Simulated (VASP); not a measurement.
# RbMg2Sb2 in VASP: single point with PBEsol

Aim: the single point of RbMg2Sb2 with PBEsol.

All numbers are computed with VASP 6.6.1; they aren't measurements. Logs are shortened: lines on timing, memory, paths and dates and some standing lists are left out, and cuts for length are marked.

### 1 The cell of the first run

The typed cell holds 5 atoms: a = 4.795 Å, b = 4.795 Å, c = 7.877 Å, α = 90.00°, β = 90.00°, γ = 60.00°.

### 2 Single point, PBEsol

INCAR

```
PREC = Accurate
ENCUT = 600
EDIFF = 1E-6
ISMEAR = 1
SIGMA = 0.1529
LREAL = F
LASPH = T
NELM = 120
ALGO = Normal
ISIF = 2
LWAVE = F
LCHARG = T
GGA = PS
LELF = T
LVHAR = T
NBANDS = 20
GGA_COMPAT = F
```

KPOINTS

```
Automatic mesh
0
Gamma
  6 6 4
```

POSCAR

```
RbMg2Sb2
1.0
    2.3972570000      4.1521700000      0.0000000000
   -2.3972570000      4.1521700000      0.0000000000
    0.0000000000      0.0000000000      7.8767000000
Rb Mg Sb
1 2 2
Direct
    0.0000000000      0.0000000000      0.0000000000
    0.3333000000      0.3334000000      0.6342000000
    0.6667000000      0.6666000000      0.3658000000
    0.3333000000      0.3334000000      0.2507000000
    0.6667000000      0.6666000000      0.7493000000
```

Potentials or basis: VASP PAW PBE potentials, release 64 (Rb_sv, Mg, Sb).

Started as:

```bash
cat potpaw_PBE.64/Rb_sv/POTCAR potpaw_PBE.64/Mg/POTCAR potpaw_PBE.64/Sb/POTCAR > POTCAR
mpirun -np 1 vasp_std > vasp.out
```

OUTCAR:

```text
PREC = Accurate
   ENCUT = 600
   EDIFF = 1E-6
   ISMEAR = 1
   LREAL = F
   LASPH = T
   NELM = 120
   ISIF = 2
   GGA = PS

 ion  position               nearest neighbor table
   1  0.000  0.000  0.000-   5 3.40   4 3.40   5 3.40   4 3.40   5 3.40   4 3.40   3 4.00   2 4.00
                             3 4.00   2 4.00   2 4.00   3 4.00
   2  0.333  0.333  0.634-   5 2.91   5 2.91   5 2.91   4 3.02   3 3.48   3 3.48   3 3.48   1 4.00
                             1 4.00   1 4.00
   3  0.667  0.667  0.366-   4 2.91   4 2.91   4 2.91   5 3.02   2 3.48   2 3.48   2 3.48   1 4.00
                             1 4.00   1 4.00
   4  0.333  0.333  0.251-   3 2.91   3 2.91   3 2.91   2 3.02   1 3.40   1 3.40   1 3.40
   5  0.667  0.667  0.749-   2 2.91   2 2.91   2 2.91   3 3.02   1 3.40   1 3.40   1 3.40

  LATTYP: Found a hexagonal cell.
 ALAT       =     4.7945132008
 C/A-ratio  =     1.6428570889

  Lattice vectors:

 A1 = (   2.3972570000,  -4.1521700000,   0.0000000000)
 A2 = (   2.3972570000,   4.1521700000,   0.0000000000)
 A3 = (   0.0000000000,   0.0000000000,   7.8767000000)

Analysis of symmetry for initial positions (statically):
=====================================================================
 Subroutine PRICEL returns:
 Original cell was already a primitive cell.

 Routine SETGRP: Setting up the symmetry group for a
 hexagonal supercell.

 Subroutine GETGRP returns: Found  4 space group operations
 (whereof  4 operations were pure point group operations)
 out of a pool of 24 trial point group operations.

The static configuration has the point symmetry C_2h.

Analysis of symmetry for dynamics (positions and initial velocities):
=====================================================================
 Subroutine PRICEL returns:
 Original cell was already a primitive cell.

 Routine SETGRP: Setting up the symmetry group for a
 hexagonal supercell.

 Subroutine GETGRP returns: Found  4 space group operations
 (whereof  4 operations were pure point group operations)
 out of a pool of 24 trial point group operations.

The dynamic configuration has the point symmetry C_2h.

 Subroutine INISYM returns: Found  4 space group operations
 (whereof  4 operations are pure point group operations),
 and found     1 'primitive' translations

----------------------------------------------------------------------------------------

                                     Primitive cell

  volume of cell :     156.8065

  direct lattice vectors                    reciprocal lattice vectors
     2.397257000  4.152170000  0.000000000     0.208571713  0.120418962  0.000000000
    -2.397257000  4.152170000  0.000000000    -0.208571713  0.120418962  0.000000000
     0.000000000  0.000000000  7.876700000     0.000000000  0.000000000  0.126956720

  length of vectors
     4.794513201  4.794513201  7.876700000     0.240837883  0.240837883  0.126956720

  position of ions in fractional coordinates (direct lattice)
     0.000000000  0.000000000  0.000000000
     0.333300000  0.333400000  0.634200000
     0.666700000  0.666600000  0.365800000
     0.333300000  0.333400000  0.250700000
     0.666700000  0.666600000  0.749300000

  ion indices of the primitive-cell ions
   primitive index   ion index
                 1           1
                 2           2
                 3           3
                 4           4
                 5           5

----------------------------------------------------------------------------------------

 KPOINTS: Automatic mesh

Automatic generation of k-mesh.
 Grid dimensions read from file:
 generate k-points for:    6    6    4

 Generating k-lattice:

  Cartesian coordinates                     Fractional coordinates (reciprocal lattice)
     0.034761952  0.020069827  0.000000000     0.166666667  0.000000000  0.000000000
    -0.034761952  0.020069827  0.000000000     0.000000000  0.166666667  0.000000000
     0.000000000  0.000000000  0.031739180     0.000000000  0.000000000  0.250000000

  Length of vectors
     0.040139647  0.040139647  0.031739180

  Shift w.r.t. Gamma in fractional coordinates (k-lattice)
     0.000000000  0.000000000  0.000000000

 Subroutine IBZKPT returns following result:
 ===========================================

 Found     47 irreducible k-points:

 Following reciprocal coordinates:
            Coordinates               Weight
  0.000000  0.000000  0.000000      1.000000
  0.166667  0.000000  0.000000      4.000000
  0.000000  0.166667  0.000000      2.000000
  0.333333 -0.000000  0.000000      4.000000
 -0.000000  0.333333  0.000000      2.000000
  0.500000  0.000000  0.000000      2.000000
[... 16 lines left out ...]
  0.500000  0.000000  0.250000      4.000000
  0.000000  0.500000  0.250000      2.000000
 [... further k-points ...]
   k-points           NKPTS =     47   k-points in BZ     NKDIM =     47   number of bands    NBANDS=     20
   number of dos      NEDOS =    301   number of ions     NIONS =      5
   total plane-waves  NPLWV = 102400
   dimension x,y,z NGX =    40 NGY =   40 NGZ =   64
   dimension x,y,z NGXF=    80 NGYF=   80 NGZF=  128
   ions per type =               1   2   2
   NGX,Y,Z   is equivalent  to a cutoff of  13.87, 13.87, 13.51 a.u.
   NGXF,Y,Z  is equivalent  to a cutoff of  27.74, 27.74, 27.02 a.u.
 SYSTEM =  unknown system
   PREC   = accura    normal or accurate (medium, high low for compatibility)
   ISTART =      0    job   : 0-new  1-cont  2-samecut
   ICHARG =      2    charge: 1-file 2-atom 10-const
   ISPIN  =      1    spin polarized calculation?
   LNONCOLLINEAR =      F non collinear calculations
   LSORBIT =      F    spin-orbit coupling
   LASPH  =      T    aspherical Exc in radial PAW
   ENCUT  =  600.0 eV  44.10 Ry    6.64 a.u.   9.58  9.58 15.73*2*pi/ulx,y,z
   NELM   =    120;   NELMIN=  2; NELMDL= -5     # of ELM steps
   EDIFF  = 0.1E-05   stopping-criterion for ELM
   LREAL  =      F    real-space projection
   EDIFFG = 0.1E-04   stopping-criterion for IOM
   NSW    =      0    number of steps for IOM
   IBRION =     -1    ionic relax: 0-MD 1-quasi-New 2-CG
   NFREE  =      0    steps in history (QN), initial steepest desc. (CG)
   ISIF   =      2    stress and relaxation
   ISYM   =      2    0-nonsym 1-usesym 2-fastsym
   POTIM  = 0.5000    time-step for ionic-motion
   TEBEG  =    0.0;   TEEND  =   0.0 temperature during run
   PSTRESS=    0.0 pullay stress
   NELECT =      23.0000    total number of electrons
   NUPDOWN=      -1.0000    fix difference up-down
   EMIN   =  10.00;   EMAX   =-10.00  energy-range for DOS
   EFERMI =   0.00;   METHOD = LEGACY
   ISMEAR =     1;   SIGMA  =   0.15  broadening in eV -4-tet -1-fermi 0-gaus
   EFERMI_NEDOS =   21; number of points for ismear=-14 and -15
   IALGO  =     38    algorithm
   IMIX   =      4    mixing-type and parameters
     AMIX     =   0.40;   BMIX     =  1.00
     AMIX_MAG =   1.60;   BMIX_MAG =  1.00
  volume/ion in A,a.u.               =      31.36       211.64
  Fermi-wavevector in a.u.,A,eV,Ry     =   0.863368  1.631530 10.141848  0.745405
  Thomas-Fermi vector in A             =   1.981308
   LORBIT       =      0    0 simple, 1 ext, 2 COOP (PROOUT), +10 PAW based schemes
   GGA     = PS    functional components
   LHFCALC =     F    Hartree Fock is set to
   AEXX    =    0.0000 exact exchange contribution
   IVDW    =     0    specifies the selected vdW correction
   LEPSILON=     F    determine dielectric tensor
   LRPA    =     F    only Hartree local field effects (RPA)
 non-spin polarized calculation
 Methfessel and Paxton  Order N= 1 SIGMA  =   0.15
  energy-cutoff  :      600.00
  volume of cell :      156.81
 maximum number of plane-waves:      5288
 NGX is ok and might be reduce to    40

 number of electron      23.0000000 magnetization

 Free energy of the ion-electron system (eV)
  ---------------------------------------------------
  ext. energy  EPLUGINS =         0.00000000
  ---------------------------------------------------
  free energy    TOTEN  =       -15.04428590 eV

  energy without entropy =      -15.04522831  energy(sigma->0) =      -15.04460004

 E-fermi :   2.3900     XC(G=0):  -8.4918

 val. band max:        2.3787536871   @ k =   0.3333   0.3333   0.2500
 cond. band min:       2.3907866253   @ k =   0.5000   0.0000   0.5000
 fundamental gap:      0.0120329383
 Fermi energy:         2.3899509792

 k-point     1 :       0.0000    0.0000    0.0000
  band No.  band energies     occupation
      1     -23.5937      2.00000
      2      -8.1245      2.00000
      3      -7.7738      2.00000
      4      -7.7737      2.00000
      5      -6.3622      2.00000
      6      -5.2668      2.00000
[... 12 lines left out ...]
     19       6.9306      0.00000
     20       7.4616      0.00000

 k-point     2 :       0.1667    0.0000    0.0000
  band No.  band energies     occupation
      1     -23.5915      2.00000
      2      -8.0740      2.00000
      3      -7.8887      2.00000
      4      -7.7869      2.00000
      5      -6.1458      2.00000
      6      -5.2855      2.00000
[... 12 lines left out ...]
     19       7.3066      0.00000
     20       7.4702      0.00000

 k-point     3 :       0.0000    0.1667    0.0000
  band No.  band energies     occupation
      1     -23.5915      2.00000
      2      -8.0740      2.00000
      3      -7.8889      2.00000
      4      -7.7868      2.00000
      5      -6.1457      2.00000
      6      -5.2855      2.00000
[... 12 lines left out ...]
     19       7.3074      0.00000
     20       7.4695      0.00000

 k-point     4 :       0.3333   -0.0000    0.0000
  band No.  band energies     occupation
      1     -23.5872      2.00000
      2      -8.0852      2.00000
      3      -7.9503      2.00000
      4      -7.8129      2.00000
      5      -5.7164      2.00000
      6      -5.3271      2.00000
[... 429 lines left out ...]
 k-point    23 :       0.5000    0.0000    0.2500
  band No.  band energies     occupation
      1     -23.5850      2.00000
      2      -8.1557      2.00000
      3      -7.8953      2.00000
      4      -7.8257      2.00000
      5      -5.5982      2.00000
      6      -5.2281      2.00000
[... 12 lines left out ...]
     19       9.7805      0.00000
     20       9.8365      0.00000

 k-point    24 :       0.0000    0.5000    0.2500
  band No.  band energies     occupation
      1     -23.5850      2.00000
      2      -8.1558      2.00000
      3      -7.8953      2.00000
      4      -7.8256      2.00000
      5      -5.5983      2.00000
      6      -5.2280      2.00000
[... 12 lines left out ...]
     19       9.7822      0.00000
     20       9.8194      0.00000

 [... further k-points ...]

------------------------ aborting loop because EDIFF is reached ----------------------------------------

  FORCE on cell =-STRESS in cart. coord.  units (eV):
  Direction    XX          YY          ZZ          XY          YZ          ZX
  --------------------------------------------------------------------------------------
  -------------------------------------------------------------------------------------
  Total        0.4945927      0.4976002      0.7676651      0.0026048      0.0007528     -0.0013039
  in kB        5.0535235      5.0842527      7.8436523      0.0266142      0.0076918     -0.0133228
  external PRESSURE =       5.9938095 kB  Pullay stress =       0.0000000 kB

 VOLUME and BASIS-vectors are now :
 -----------------------------------------------------------------------------
  energy-cutoff  :      600.00
  volume of cell :      156.81
      direct lattice vectors                 reciprocal lattice vectors
     2.397257000  4.152170000  0.000000000     0.208571713  0.120418962  0.000000000
    -2.397257000  4.152170000  0.000000000    -0.208571713  0.120418962  0.000000000
     0.000000000  0.000000000  7.876700000     0.000000000  0.000000000  0.126956720

 POSITION                                       TOTAL-FORCE (eV/Angst)
 -----------------------------------------------------------------------------------
      0.00000      0.00000      0.00000        -0.000000      0.000000      0.000000
     -0.00024      2.76825      4.99540         0.001331     -0.000768     -0.207539
      0.00024      5.53609      2.88130        -0.001331      0.000768      0.207539
     -0.00024      2.76825      1.97469         0.001553     -0.000896      0.820900
      0.00024      5.53609      5.90201        -0.001553      0.000896     -0.820900
 -----------------------------------------------------------------------------------
    total drift:                                0.000000      0.000000     -0.000000

  FREE ENERGIE OF THE ION-ELECTRON SYSTEM (eV)
  ---------------------------------------------------
  free  energy   TOTEN  =       -15.0442859034 eV

  energy  without entropy=      -15.0452283113  energy(sigma->0) =      -15.04460004
```

Run time: 2.9 min. Hardware: 1 thread of Intel Xeon 8481C, shared host; peak memory 0.43 GiB.

Results:

* Free energy: -15.0443 eV
* Pressure: 0.6 GPa
* Largest force: 0.821 eV/Å
* Band gap on the k mesh: zero (an odd number of electrons rules out a gap without spin polarisation)

Forces on the atoms (eV/Å):
```
Rb   0.000  0.000  0.000
Mg   0.001 -0.001 -0.208
Mg  -0.001  0.001  0.208
Sb   0.002 -0.001  0.821
Sb  -0.002  0.001 -0.821
```

Caveat: the PAW data sets were made with another functional, which shifts forces and pressure a little; spin-orbit coupling is left out, which moves the levels of the heavy elements.
